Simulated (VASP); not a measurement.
## BeS: G0W0 quasiparticle levels with PBE

BeS:

```
Be S
1.0
     3.30024    0.00000    0.00000
    -1.65012    2.85809    0.00000
     0.00000    0.00000    5.25522
Be S
2 2
Direct
  0.00000 0.00000 0.00000
  0.00000 0.00000 0.50000
  0.33333 0.66667 0.25000
  0.66667 0.33333 0.75000
```

```json
{"Program": "VASP 6.6.1", "Task": "G0W0 quasiparticle levels", "Functional": "PBE", "Potentials or basis": "VASP PAW PBE potentials, release 64 (Be_GW, S_GW)", "Cutoff": "500 eV", "k mesh": "9 × 9 × 4", "Occupations": "gaussian, width 0.01 eV", "Spin": "no spin polarisation", "Dipole correction": "no", "GW scheme": "G0W0", "GW iterations": "1", "Cutoff of the response function": "150", "Frequency points": "48", "Empty bands": "65", "Further INCAR settings": "ALGO = EVGW0; EDIFF = 1e-08; NBANDS = 73"}
```

The quasiparticle gap is 2.16 eV. The least direct quasiparticle gap is 4.35 eV, the band gap of the starting levels on the mesh is 1.46 eV and the least direct gap of the starting levels on the mesh is 3.45 eV.

It took 80 min on 1 thread of Intel Xeon 8259CL, with other jobs on the host, peak memory 1.3 GiB.

Caveat: bands, screening cutoff and mesh are small and nothing is extrapolated, so the quasiparticle values aren't converged.
